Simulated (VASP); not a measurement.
Here is a VASP 6.6.1 calculation.

INCAR

```
  ALGO = Normal
  EDIFF = 1E-6
  ENCUT = 520
  GGA = PE
  GGA_COMPAT = False
  ISIF = 2
  ISMEAR = -1
  LASPH = True
  LCHARG = True
  LELF = True
  LREAL = False
  LVHAR = True
  LWAVE = False
  NBANDS = 122
  NELECT = 208.0
  NELM = 120
  PREC = Accurate
  SIGMA = 0.01
```

KPOINTS

```
k-points
0
Gamma
  1 1 1
```

POSCAR

```
Sn8HO16
1.0
    4.8274600300      4.8274600300      0.0000000000
   -4.8274600300      4.8274600300      0.0000000000
    0.0000000000      0.0000000000      6.4759066800
Sn O H
8 16 1
Direct
   -0.0090502044      0.5233411534      0.2452539974
    0.5101834059     -0.0077809034      0.2451817295
    0.0063242367     -0.0035476213     -0.0129838190
    0.4947550027      0.4992774637     -0.0060860976
   -0.0046667398      0.4979366965      0.7452442165
    0.5064785591      0.0002487851      0.7451980454
    0.0063170901     -0.0034764659      0.5034595403
    0.4947385344      0.4992810888      0.4966073724
   -0.0230706208      0.8246014416      0.2452482839
    0.4504745739      0.3003755580      0.2452388644
    0.0560909875      0.2063913515      0.2452590932
    0.5297165557      0.6877255284      0.2452658876
    0.3119906722     -0.0246339688     -0.0044242453
    0.8031866605      0.4736398615     -0.0011447046
    0.1873743116      0.5291115792     -0.0042607161
    0.7015843692      0.0282437346     -0.0029350330
   -0.0256007298      0.8032465263      0.7452012882
    0.4751993773      0.3062718263      0.7452578054
    0.0255338209      0.1921344753      0.7452775709
    0.5264770675      0.6935425626      0.7452347970
    0.3120000975     -0.0245773138      0.4948315592
    0.8031945321      0.4737196136      0.4916826566
    0.1874023802      0.5289737220      0.4947455481
    0.7015292678      0.0283363299      0.4933000363
    0.2025346650      0.2293479372      0.2454127396
```

Potentials or basis: VASP PAW PBE potentials, release 64 (Sn_d, O, H).

Command:

```sh
$ cat potpaw_PBE.64/Sn_d/POTCAR potpaw_PBE.64/O/POTCAR potpaw_PBE.64/H/POTCAR > POTCAR
$ mpirun -np 1 vasp_gam > vasp.out
```

Question: What does it give for the largest force?

Answer: 0.088 eV/Å.

Forces in eV/Å, atoms in the order of the input:
```
Sn  -0.013 -0.023  0.000
Sn  -0.008  0.013  0.001
Sn  -0.009  0.011  0.017
Sn   0.003 -0.001  0.001
Sn   0.001  0.008  0.001
Sn   0.004 -0.001  0.000
Sn  -0.010  0.008 -0.017
Sn   0.007  0.000 -0.003
O    0.000 -0.007  0.001
O    0.001 -0.015  0.000
O   -0.033 -0.049  0.001
O    0.006 -0.002 -0.002
O   -0.003 -0.010  0.009
O   -0.006 -0.018 -0.002
O    0.011  0.016  0.011
O   -0.005  0.011  0.000
O    0.019 -0.035  0.001
O    0.006 -0.018  0.000
O   -0.018  0.024 -0.002
O   -0.008  0.022  0.001
O   -0.005 -0.013 -0.009
O   -0.005 -0.020  0.000
O    0.008  0.015 -0.010
O    0.000  0.015  0.004
H    0.056  0.068 -0.003
```

Caveat: the k points lie up to 0.97 Å⁻¹ apart, too coarse for converged energies, forces and pressures; the cell carries a net charge on a neutralising background, which shifts energy and pressure.

Time and hardware: the PBE single point behind this (25 atoms in its input) needed 80 s on one MPI rank of Intel Xeon (Emerald Rapids). The host was shared with other jobs, which can slow a run.
